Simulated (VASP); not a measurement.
Input of a VASP 6.6.1 run:

Contents of INCAR:

```
SYSTEM = SiO2
ALGO = Normal
EDIFF = 1E-6
ENCUT = 520
GGA = PE
ISIF = 2
ISMEAR = -1
LASPH = .True.
LCHARG = .False.
LREAL = .False.
LWAVE = .False.
NBANDS = 44
NELM = 100
PREC = Accurate
SIGMA = 0.02
```

The input KPOINTS:

```
k-points
0
Gamma
  6 6 5
  0 0 0
```

Contents of POSCAR:

```
SiO2
1.0
    4.9054931128      0.0000000000      0.0000000000
    0.0000000000      4.9054931128      0.0000000000
    0.0000000000      0.0000000000      6.8320979853
Si O
4 8
Direct
    0.3117136092      0.3117136092      0.0000000000
    0.1882863908      0.8117136092      0.2500000000
    0.6882863908      0.6882863908      0.5000000000
    0.8117136092      0.1882863908      0.7500000000
    0.2339578137      0.1290876907      0.1906881418
    0.3709123093      0.7339578137      0.4406881418
    0.7660421863      0.8709123093      0.6906881418
    0.6290876907      0.2660421863      0.9406881418
    0.7339578137      0.3709123093      0.5593118582
    0.8709123093      0.7660421863      0.3093118582
    0.2660421863      0.6290876907      0.0593118582
    0.1290876907      0.2339578137      0.8093118582
```

Potentials or basis: VASP PAW PBE potentials, release 64 (Si, O).

The run is started by

```console
$ cat potpaw_PBE.64/Si/POTCAR potpaw_PBE.64/O/POTCAR > POTCAR
$ mpirun -np 1 vasp_std > vasp.out
```

(1) What does it give for the band gap on the k mesh?

(2) Predict the pressure.

Results:

(1) 5.69 eV.

(2) 2.3 GPa.

Timing: the PBE single point behind this (12 atoms in its input) took 2.7 min on one MPI rank of Intel Xeon Platinum 8259CL (Skylake/Cascade Lake). The host was shared with other jobs.
